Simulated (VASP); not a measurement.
The system is AlN.

```
Al N
1.0
     3.12859    0.00000    0.00000
    -1.56429    2.70944    0.00000
     0.00000    0.00000    5.01696
Al N
2 2
Direct
  0.66667 0.33333 0.49929
  0.33333 0.66667 0.99929
  0.66667 0.33333 0.88071
  0.33333 0.66667 0.38071
```

```yaml
Program: VASP 6.6.1
Task: relaxation of cell and atoms
Functional: LDA
Potentials_or_basis: VASP PAW LDA potentials, release 64 (Al, N)
Cutoff: 600 eV
k_mesh: 9 × 9 × 6
Occupations: gaussian, width 0.02 eV
Spin: no spin polarisation
```

At the start: pressure -7.4 GPa; volume 10.63 Å³/atom.

**Question.** Where does the relaxation end?

**Answer.** Over 8 steps the energy falls by 9.5 meV/atom and the volume is 10.24 Å³/atom (-3.7 %); space group P6_3mc (No. 186, to 0.1 Å) before and after.

Step by step:
| step | energy change (eV) | largest force (eV/Å) | pressure (GPa) | volume (Å³) |
| --- | --- | --- | --- | --- |
| 1 | 0.0000 | 0.0034 | -7.44 | 42.53 |
| 2 | -0.0050 | 0.0240 | 7.79 | 39.56 |
| 3 | -0.0378 | 0.0107 | -0.04 | 40.96 |
| 4 | -0.0378 | 0.0109 | 0.11 | 40.93 |
| 5 | -0.0379 | 0.0149 | 0.12 | 40.92 |
| 6 | -0.0379 | 0.0169 | 0.12 | 40.92 |
| 7 | -0.0379 | 0.0085 | -0.12 | 40.96 |
| 8 | -0.0379 | 0.0016 | -0.02 | 40.95 |

Final structure:
```xyz
4
Lattice="3.0912 0.0000 0.0000 -1.5456 2.6771 0.0000 0.0000 0.0000 4.9480" Properties=species:S:1:pos:R:3 pbc="T T T"
Al    1.5456    0.8923    2.4693
Al    0.0000    1.7847    4.9433
N     1.5456    0.8923    4.3590
N     0.0000    1.7847    1.8850
```

Time and hardware: the LDA cell relaxation behind this (4 atoms in its input) took 2.2 min of wall time on one MPI rank of Intel Xeon (Emerald Rapids). Command: `mpirun -np 1 vasp_std > vasp.out`. The host was shared, so the time is rough.
